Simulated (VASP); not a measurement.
A run of VASP 6.6.1:

The input INCAR:

```
ALGO = Normal ; EDIFF = 1E-6
EDIFFG = -0.08 ; ENCUT = 600
GGA = PE ; IBRION = 2
ISIF = 3 ; ISMEAR = 0
ISPIN = 2 ; LASPH = True
LCHARG = False ; LMAXMIX = 4
LORBIT = 11 ; LREAL = False
LWAVE = False ; MAGMOM = 3 0 0
NELM = 150 ; NSW = 36
PREC = Accurate ; SIGMA = 0.15
```

KPOINTS

```
k-points
0
Gamma
  4 4 4
```

POSCAR

```
CrSiS
1.0
    2.1849693400      1.2614926400      3.7601619200
   -2.1849693400      1.2614926400      3.7601619200
    0.0000000000     -2.5229852800      3.7601619200
Cr Si S
1 1 1
Direct
    0.7402311800      0.7402311800      0.7402311800
    0.1003605500      0.1003605500      0.1003605500
    0.4933682600      0.4933682600      0.4933682600
```

Potentials or basis: VASP PAW PBE potentials, release 64 (Cr_pv, Si, S).

Command:

```console
$ cat potpaw_PBE.64/Cr_pv/POTCAR potpaw_PBE.64/Si/POTCAR potpaw_PBE.64/S/POTCAR > POTCAR
$ mpirun -np 1 vasp_std > vasp.out
```

Hardware: 1 thread of Oxide Virtual Turin-like Processor, on a shared host.

Problem. Estimate the wall time of this run.

Solution. It took 15 min on 1 thread of Oxide Virtual Turin-like Processor (shared host), peak memory 0.25 GiB. Counts: scf iterations 217, k points 13, ion steps 18.
